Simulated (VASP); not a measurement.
A run of VASP 6.6.1 is set up as follows.

File INCAR:

```
PREC = Accurate
ENCUT = 400
EDIFF = 1E-6
ISMEAR = 0
SIGMA = 0.04
LREAL = False
LASPH = True
NELM = 120
ALGO = Normal
ISIF = 2
LWAVE = False
LCHARG = False
LDIPOL = True
IDIPOL = 3
DIPOL = 0.5 0.5 0.378
GGA = PS
IVDW = 12
NBANDS = 20
GGA_COMPAT = False
NELMDL = -8
```

KPOINTS

```
Automatic mesh
0
Gamma
  12 12 1
```

The input POSCAR:

```
WSe2
1.0
    3.2108863890      0.0000000000      0.0000000000
   -1.6054431945      2.7807091815      0.0000000000
    0.0000000000      0.0000000000     24.7600000000
Se W
2 1
Direct
    0.6666666667      0.3333333333      0.3098737783
    0.6666666667      0.3333333333      0.4463334259
    0.3333333333      0.6666666667      0.3782193866
```

Potentials or basis: VASP PAW PBE potentials, release 64 (Se, W_sv).

Run with:

```bash
$ cat potpaw_PBE.64/Se/POTCAR potpaw_PBE.64/W_sv/POTCAR > POTCAR
$ mpirun -np 1 vasp_std > vasp.out
```

Problem. What does it give for the largest force?

Solution. 0.165 eV/Å.

Problem. What does it give for the dispersion energy per atom?

Solution. -0.297 eV.

Problem. Estimate the band gap on the k mesh.

Solution. 1.61 eV (least direct gap 1.94 eV).

Forces on the atoms (eV/Å):
```
Se   0.000  0.000 -0.075
Se   0.000  0.000  0.165
W    0.000  0.000 -0.090
```

Caveat: the PAW data sets were made with another functional, which shifts forces and pressure a little; spin-orbit coupling is left out, which moves the levels of the heavy elements.

Cost: the PBEsol+D3(BJ) single point behind this (3 atoms in its input) took 95 s on one MPI rank of Intel Xeon (Emerald Rapids). The host was shared, so the time is rough.
